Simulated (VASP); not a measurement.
# V (P6/mmm) in VASP: further runs

Runs on V. Level: PBE. Tasks: relaxation of shape and atoms at fixed volume, relaxation of cell and atoms.

All numbers are computed with VASP 6.6.1; they aren't measurements. Logs are shortened: lines on timing, memory, paths and dates and some standing lists are left out, and cuts for length are marked.

### 1 The cell of the first run

It takes space group P6/mmm (No. 191, hexagonal). The conventional cell has a = 3.755 Å, b = 3.755 Å, c = 2.015 Å, α = 90.00°, β = 90.00°, γ = 120.00°. V (site symmetry 6/mmm) has 14 V at 2.02 to 2.39 Å within 2.7 Å. Within 2.7 Å of V (site symmetry -6m2) lie 11 V at 2.02 to 2.39 Å.

This isn't the form of V at room conditions, which is bcc.

### 2 Relaxation of shape and atoms at fixed volume, PBE

Contents of INCAR:

```
  ALGO = Normal
  EDIFF = 1E-6
  EDIFFG = -0.005
  ENCUT = 600
  GGA = PE
  IBRION = 2
  ISIF = 4
  ISMEAR = -1
  LASPH = T
  LCHARG = F
  LREAL = F
  LWAVE = F
  NELM = 60
  NSW = 50
  PREC = Accurate
  SIGMA = 0.08
```

Contents of KPOINTS:

```
k-points
0
Gamma
  8 8 12
```

Contents of POSCAR:

```
V
1.0
    3.7551316431      0.0000000000      0.0000000000
   -1.8775658216      3.2520393975      0.0000000000
    0.0000000000      0.0000000000      2.0154052106
V
3
Direct
    0.0000000000      0.0000000000      0.0000000000
    0.3333333333      0.6666666667      0.5000000000
    0.6666666667      0.3333333333      0.5000000000
```

Potentials or basis: VASP PAW PBE potentials, release 64 (V_sv).

Run with:

```bash
> cat potpaw_PBE.64/V_sv/POTCAR > POTCAR
> mpirun -np 1 vasp_std > vasp.out
```

OUTCAR:

```text
EDIFF = 1E-6
   EDIFFG = -0.005
   ENCUT = 600
   GGA = PE
   IBRION = 2
   ISIF = 4
   ISMEAR = -1
   LASPH = T
   LREAL = F
   NELM = 60
   NSW = 50
   PREC = Accurate

 ion  position               nearest neighbor table
   1  0.000  0.000  0.000-   2 2.39   3 2.39   2 2.39   3 2.39   3 2.39   3 2.39   2 2.39   2 2.39
                             3 2.39   3 2.39   2 2.39   2 2.39
   2  0.333  0.667  0.500-   3 2.17   3 2.17   3 2.17   1 2.39   1 2.39   1 2.39   1 2.39   1 2.39
                             1 2.39
   3  0.667  0.333  0.500-   2 2.17   2 2.17   2 2.17   1 2.39   1 2.39   1 2.39   1 2.39   1 2.39
                             1 2.39

  LATTYP: Found a hexagonal cell.
 ALAT       =     3.7551316431
 C/A-ratio  =     0.5367069392

  Lattice vectors:

 A1 = (   3.7551316431,   0.0000000000,   0.0000000000)
 A2 = (  -1.8775658216,   3.2520393975,   0.0000000000)
 A3 = (   0.0000000000,   0.0000000000,   2.0154052106)

Analysis of symmetry for initial positions (statically):
=====================================================================
 Subroutine PRICEL returns:
 Original cell was already a primitive cell.

 Routine SETGRP: Setting up the symmetry group for a
 hexagonal supercell.

 Subroutine GETGRP returns: Found 24 space group operations
 (whereof 24 operations were pure point group operations)
 out of a pool of 24 trial point group operations.

The static configuration has the point symmetry D_6h.

Analysis of symmetry for dynamics (positions and initial velocities):
=====================================================================
 Subroutine PRICEL returns:
 Original cell was already a primitive cell.

 Routine SETGRP: Setting up the symmetry group for a
 hexagonal supercell.

 Subroutine GETGRP returns: Found 24 space group operations
 (whereof 24 operations were pure point group operations)
 out of a pool of 24 trial point group operations.

The dynamic configuration has the point symmetry D_6h.

 Subroutine INISYM returns: Found 24 space group operations
 (whereof 24 operations are pure point group operations),
 and found     1 'primitive' translations

----------------------------------------------------------------------------------------

                                     Primitive cell

  volume of cell :      24.6118

  direct lattice vectors                    reciprocal lattice vectors
     3.755131643  0.000000000  0.000000000     0.266302249  0.153749675  0.000000000
    -1.877565822  3.252039397  0.000000000     0.000000000  0.307499350  0.000000000
     0.000000000  0.000000000  2.015405211     0.000000000  0.000000000  0.496178136

  length of vectors
     3.755131643  3.755131643  2.015405211     0.307499350  0.307499350  0.496178136

  position of ions in fractional coordinates (direct lattice)
     0.000000000  0.000000000  0.000000000
     0.333333333  0.666666667  0.500000000
     0.666666667  0.333333333  0.500000000

  ion indices of the primitive-cell ions
   primitive index   ion index
                 1           1
                 2           2
                 3           3

----------------------------------------------------------------------------------------

 KPOINTS: k-points

Automatic generation of k-mesh.
 Grid dimensions read from file:
 generate k-points for:    8    8   12

 Generating k-lattice:

  Cartesian coordinates                     Fractional coordinates (reciprocal lattice)
     0.033287781  0.019218709  0.000000000     0.125000000  0.000000000  0.000000000
     0.000000000  0.038437419  0.000000000     0.000000000  0.125000000  0.000000000
     0.000000000  0.000000000  0.041348178     0.000000000  0.000000000  0.083333333

  Length of vectors
     0.038437419  0.038437419  0.041348178

  Shift w.r.t. Gamma in fractional coordinates (k-lattice)
     0.000000000  0.000000000  0.000000000

 Subroutine IBZKPT returns following result:
 ===========================================

 Found     70 irreducible k-points:

 Following reciprocal coordinates:
            Coordinates               Weight
  0.000000  0.000000  0.000000      1.000000
  0.125000  0.000000  0.000000      6.000000
  0.250000  0.000000  0.000000      6.000000
  0.375000  0.000000  0.000000      6.000000
  0.500000  0.000000  0.000000      3.000000
  0.125000  0.125000  0.000000      6.000000
[... 16 lines left out ...]
  0.250000  0.000000  0.166667     12.000000
  0.375000  0.000000  0.166667     12.000000
 [... further k-points ...]
   k-points           NKPTS =     70   k-points in BZ     NKDIM =     70   number of bands    NBANDS=     23
   number of dos      NEDOS =    301   number of ions     NIONS =      3
   total plane-waves  NPLWV =  14400
   dimension x,y,z NGX =    30 NGY =   30 NGZ =   16
   dimension x,y,z NGXF=    60 NGYF=   60 NGZF=   32
   ions per type =               3
   NGX,Y,Z   is equivalent  to a cutoff of  13.28, 13.28, 13.20 a.u.
   NGXF,Y,Z  is equivalent  to a cutoff of  26.56, 26.56, 26.40 a.u.
 SYSTEM =  unknown system
   PREC   = accura    normal or accurate (medium, high low for compatibility)
   ISTART =      0    job   : 0-new  1-cont  2-samecut
   ICHARG =      2    charge: 1-file 2-atom 10-const
   ISPIN  =      1    spin polarized calculation?
   LNONCOLLINEAR =      F non collinear calculations
   LSORBIT =      F    spin-orbit coupling
   LASPH  =      T    aspherical Exc in radial PAW
   ENCUT  =  600.0 eV  44.10 Ry    6.64 a.u.   7.50  7.50  4.03*2*pi/ulx,y,z
   NELM   =     60;   NELMIN=  2; NELMDL= -5     # of ELM steps
   EDIFF  = 0.1E-05   stopping-criterion for ELM
   LREAL  =      F    real-space projection
   EDIFFG = -.5E-02   stopping-criterion for IOM
   NSW    =     50    number of steps for IOM
   IBRION =      2    ionic relax: 0-MD 1-quasi-New 2-CG
   NFREE  =      1    steps in history (QN), initial steepest desc. (CG)
   ISIF   =      4    stress and relaxation
   ISYM   =      2    0-nonsym 1-usesym 2-fastsym
   POTIM  = 0.5000    time-step for ionic-motion
   TEBEG  =    0.0;   TEEND  =   0.0 temperature during run
   PSTRESS=    0.0 pullay stress
   NELECT =      39.0000    total number of electrons
   NUPDOWN=      -1.0000    fix difference up-down
   EMIN   =  10.00;   EMAX   =-10.00  energy-range for DOS
   EFERMI =   0.00;   METHOD = LEGACY
   ISMEAR =    -1;   SIGMA  =   0.08  broadening in eV -4-tet -1-fermi 0-gaus
   EFERMI_NEDOS =   21; number of points for ismear=-14 and -15
   IALGO  =     38    algorithm
   IMIX   =      4    mixing-type and parameters
     AMIX     =   0.40;   BMIX     =  1.00
     AMIX_MAG =   1.60;   BMIX_MAG =  1.00
  volume/ion in A,a.u.               =       8.20        55.36
  Fermi-wavevector in a.u.,A,eV,Ry     =   1.908601  3.606734 49.562753  3.642760
  Thomas-Fermi vector in A             =   2.945856
   LORBIT       =      0    0 simple, 1 ext, 2 COOP (PROOUT), +10 PAW based schemes
   GGA     = PE    functional components
   LHFCALC =     F    Hartree Fock is set to
   AEXX    =    0.0000 exact exchange contribution
   IVDW    =     0    specifies the selected vdW correction
   LEPSILON=     F    determine dielectric tensor
   LRPA    =     F    only Hartree local field effects (RPA)
 conjugate gradient relaxation of ions
 non-spin polarized calculation
  energy-cutoff  :      600.00
  volume of cell :       24.61
 maximum number of plane-waves:       842
 NGX is ok and might be reduce to    30

--------------------------------------- Ionic step        1  -------------------------------------------

 number of electron      39.0000006 magnetization

 Free energy of the ion-electron system (eV)
  ---------------------------------------------------
  ext. energy  EPLUGINS =         0.00000000
  ---------------------------------------------------
  free energy    TOTEN  =       -18.55523787 eV

  energy without entropy =      -18.50908496  energy(sigma->0) =      -18.53216142

------------------------ aborting loop because EDIFF is reached ----------------------------------------

  FORCE on cell =-STRESS in cart. coord.  units (eV):
  Direction    XX          YY          ZZ          XY          YZ          ZX
  --------------------------------------------------------------------------------------
  -------------------------------------------------------------------------------------
  Total       35.1838234     35.1838234     38.5324407     -0.0000000      0.0000000      0.0000000
  in kB     2290.3943992   2290.3943993   2508.3824847     -0.0000000      0.0000000      0.0000000
  external PRESSURE =    2363.0570944 kB  Pullay stress =       0.0000000 kB
[... 59 lines left out ...]
  energy  without entropy=      -18.4977430759  energy(sigma->0) =      -18.51864495

--------------------------------------- Ionic step        3  -------------------------------------------

 number of electron      39.0000002 magnetization

 Free energy of the ion-electron system (eV)
  ---------------------------------------------------
  ext. energy  EPLUGINS =         0.00000000
  ---------------------------------------------------
  free energy    TOTEN  =       -18.58123191 eV

  energy without entropy =      -18.53832401  energy(sigma->0) =      -18.55977796

 E-fermi :  17.7187     XC(G=0): -15.8354

 val. band max:       17.7154109692   @ k =   0.1250   0.1250   0.1667
 cond. band min:      17.7223628255   @ k =   0.3750   0.2500   0.0833
 fundamental gap:      0.0069518563
 Fermi energy:        17.7186841899

 k-point     1 :       0.0000    0.0000    0.0000
  band No.  band energies     occupation
      1     -46.7218      2.00000
      2     -45.5983      2.00000
      3     -45.4999      2.00000
      4     -20.9526      2.00000
      5     -20.9526      2.00000
      6     -20.4607      2.00000
[... 613 lines left out ...]
     22      19.3382      0.00000
     23      19.5934      0.00000

 [... further k-points ...]

------------------------ aborting loop because EDIFF is reached ----------------------------------------

  FORCE on cell =-STRESS in cart. coord.  units (eV):
  Direction    XX          YY          ZZ          XY          YZ          ZX
  --------------------------------------------------------------------------------------
  -------------------------------------------------------------------------------------
  Total       36.0781619     36.0781619     36.0719659     -0.0000000      0.0000000      0.0000000
  in kB     2348.6139893   2348.6139893   2348.2106421     -0.0000001      0.0000000      0.0000000
  external PRESSURE =    2348.4795402 kB  Pullay stress =       0.0000000 kB
[... 18 lines left out ...]
  FREE ENERGIE OF THE ION-ELECTRON SYSTEM (eV)
  ---------------------------------------------------
  free  energy   TOTEN  =       -18.5812319143 eV

  energy  without entropy=      -18.5383240116  energy(sigma->0) =      -18.55977796

 reached required accuracy - stopping structural energy minimisation
```

It took 56 s on 1 thread of Intel Xeon 6975P-C (Granite Rapids), shared host; peak memory 0.16 GiB.

Results:

```yaml
Free_energy: -18.5812 eV
Energy_gained_by_relaxing: 8.7 meV/atom
Ionic_steps: 3
Pressure_after_relaxing: 234.8 GPa
Band_gap_on_the_k_mesh: zero (an odd number of electrons rules out a gap without spin polarisation)
```

Step by step:
```
step  energy change (eV)  largest force (eV/Å)  pressure (GPa)  volume (Å³)
   1              0.0000                0.0000          236.31        24.61
   2              0.0157                0.0000          233.82        24.61
   3             -0.0260                0.0000          234.85        24.61
```

Final structure:
```
V
1.0
     3.72584    0.00000    0.00000
    -1.86292    3.22667    0.00000
     0.00000    0.00000    2.04722
V
3
Direct
  0.00000 0.00000 0.00000
  0.33333 0.66667 0.50000
  0.66667 0.33333 0.50000
```

Caveat: atoms lie so close that the PAW spheres overlap strongly, which falsifies energies and pressures.

[end of part 1 of 3]
